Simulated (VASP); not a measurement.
Here is a VASP 6.6.1 calculation.

The input INCAR:

```
SYSTEM = ZnCd2S3
ALGO = Normal ; EDIFF = 1E-7
EDIFFG = -0.04 ; ENCUT = 600
GGA = PE ; IBRION = 2
ISIF = 3 ; ISMEAR = 0
LASPH = .TRUE. ; LCHARG = .FALSE.
LREAL = .FALSE. ; LWAVE = .FALSE.
NELM = 60 ; NSW = 90
PREC = Accurate ; SIGMA = 0.1
```

File KPOINTS:

```
k-points
0
G
  4 4 4
  0 0 0
```

The input POSCAR:

```
ZnCd2S3
1.0
    4.8940323453      0.0000000000      0.0000000000
    0.0000000000      4.8940323453      0.0000000000
    0.0000000000      0.0000000000      5.5358584635
Zn Cd S
1 2 3
Direct
    0.5000000000      0.5000000000      0.5000000000
    0.0000000000      0.5000000000      0.0000000000
    0.5000000000      0.0000000000      0.0000000000
    0.0000000000      0.5000000000      0.5000000000
    0.5000000000      0.0000000000      0.5000000000
    0.0000000000      0.0000000000      0.5000000000
```

Potentials or basis: VASP PAW PBE potentials, release 64 (Zn, Cd, S).

The run is started by

```console
$ cat potpaw_PBE.64/Zn/POTCAR potpaw_PBE.64/Cd/POTCAR potpaw_PBE.64/S/POTCAR > POTCAR
$ mpirun -np 1 vasp_std > vasp.out
```

(1) What does it give for the band gap on the k mesh?

(2) Predict the relaxed volume.

(3) What does it give for the space group after relaxing (to 0.1 Å)?

(4) Estimate the relaxed cell.

Answers

(1) zero (bands 27 and 28 overlap by 2.12 eV).

(2) 22.55 Å³/atom.

(3) P4/mmm (No. 123).

(4) a = 4.862 Å, b = 4.862 Å, c = 5.725 Å, α = 90.00°, β = 90.00°, γ = 90.00°.

Run time: the PBE cell relaxation behind this (6 atoms in its input) took 2.7 min of wall time on one MPI rank of AMD EPYC 9R45 (Zen 5). The host was shared, so the time is rough.
